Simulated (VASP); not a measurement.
## SrCl2: single point with PBE

SrCl2:

```
Sr Cl
1.0
     0.00000    3.51922    3.51922
     3.51922    0.00000    3.51922
     3.51922    3.51922    0.00000
Sr Cl
1 2
Cartesian
  0.0000 0.0000 0.0000
  1.7596 1.7596 1.7596
  5.2788 5.2788 5.2788
```

* Program: VASP 6.6.1
* Task: single point
* Functional: PBE
* Potentials or basis: VASP PAW PBE potentials, release 64 (Sr_sv, Cl)
* Cutoff: 500 eV
* k mesh: 4 × 4 × 4
* Occupations: gaussian, width 0.01 eV
* Spin: no spin polarisation
* Dipole correction: no
* Further INCAR settings: ALGO = Normal; EDIFF = 1e-06; NBANDS = 19

```
Pressure               : 0.1 GPa
Band gap on the k mesh : 5.24 eV (least direct gap 5.51 eV)
```

Levels at points of the mesh, in eV from the valence-band top:
| k point | band 9 | band 10 | band 11 | band 12 | band 13 | band 14 | band 15 | band 16 |
| --- | --- | --- | --- | --- | --- | --- | --- | --- |
| (0.00, 0.00, 0.00) | -2.04 | -0.33 | -0.33 | -0.33 | 5.24 | 6.10 | 6.10 | 8.99 |
| (0.50, 0.00, 0.00) | -1.45 | -1.27 | -1.01 | -1.01 | 6.69 | 6.69 | 7.41 | 7.83 |
| (0.50, 0.50, 0.00) | -1.82 | -0.38 | -0.38 | 0.00 | 5.51 | 6.97 | 7.53 | 7.92 |

Wall time 34 s on 1 thread of Intel Xeon 8481C (shared host), peak memory 0.2 GiB.

A k mesh can miss the band edges.
